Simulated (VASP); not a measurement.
Write the native input for VASP 6.6.1 that does the following.

- Task: single point
- Functional: PBEsol
- Potentials or basis: VASP PAW PBE potentials, release 64 (W_sv, C)
- Cutoff: 520 eV
- k mesh: 5 × 5 × 1
- Occupations: fermi-dirac, width 0.15 eV
- Spin: no spin polarisation
- Dipole correction: no
- Further INCAR settings: LREAL = Auto; ALGO = Normal; EDIFF = 1e-06; NBANDS = 93

The structure of W9C8 lies in POSCAR:

```
W9C8
1.0
    5.7102600000      0.0000000000      0.0000000000
   -2.8551300000      4.9452300000      0.0000000000
    0.0000000000      0.0000000000     16.2045300000
W C
9 8
Direct
    0.0000000000      0.0000000000      0.0617110771
   -0.0032676924     -0.0065301311      0.2351968863
    0.0000000000      0.5000000000      0.0617110771
   -0.0032742469      0.5032801306      0.2351971949
    0.5000000000      0.0000000000      0.0617110771
    0.5000001645      0.0000076842      0.2382547349
    0.5000000000      0.5000000000      0.0617110771
    0.5065432290      0.5032770973      0.2351970097
    1.1666665259      0.3333351533      0.3761050768
    0.3341271230      0.1658725681      0.1445867298
    0.3343719412      0.1656424474      0.3185680794
    0.3341277081      0.6682550660      0.1445885194
    0.3343713217      0.6687559527      0.3185720289
    0.8317451689      0.1658723659      0.1445875320
    0.8312576482      0.1656426496      0.3185699308
    0.8333332375      0.6666626224      0.1430462963
    0.8333340740      0.6666842594      0.3094445812
```

These files were run (other wordings do the same):

INCAR

```
ALGO = Normal ; EDIFF = 1E-6
ENCUT = 520 ; GGA = PS
ISIF = 2 ; ISMEAR = -1
KPAR = 2 ; LASPH = T
LCHARG = F ; LREAL = Auto
LWAVE = F ; NBANDS = 93
NELM = 60 ; PREC = Accurate
SIGMA = 0.15
```

KPOINTS

```
k-points
0
Gamma
  5 5 1
```

Potentials or basis: VASP PAW PBE potentials, release 64 (W_sv, C).

The run is started by

```bash
$ cat potpaw_PBE.64/W_sv/POTCAR potpaw_PBE.64/C/POTCAR > POTCAR
$ mpirun -np 2 vasp_std > vasp.out
```

Results of the run:

```json
{
 "Largest force": "0.367 eV/Å",
 "Band gap on the k mesh": "zero (bands 79 and 80 overlap by 0.67 eV)"
}
```

Caveat: there is no dipole correction, which matters where the two faces differ; the PAW data sets were made with another functional, which shifts forces and pressure a little; spin-orbit coupling is left out, which moves the levels of the heavy elements.

Run time: 6.6 min on 2 MPI ranks on AMD EPYC 9R45 96-Core Processor (Zen 5) (shared host), peak memory 0.68 GiB a rank.
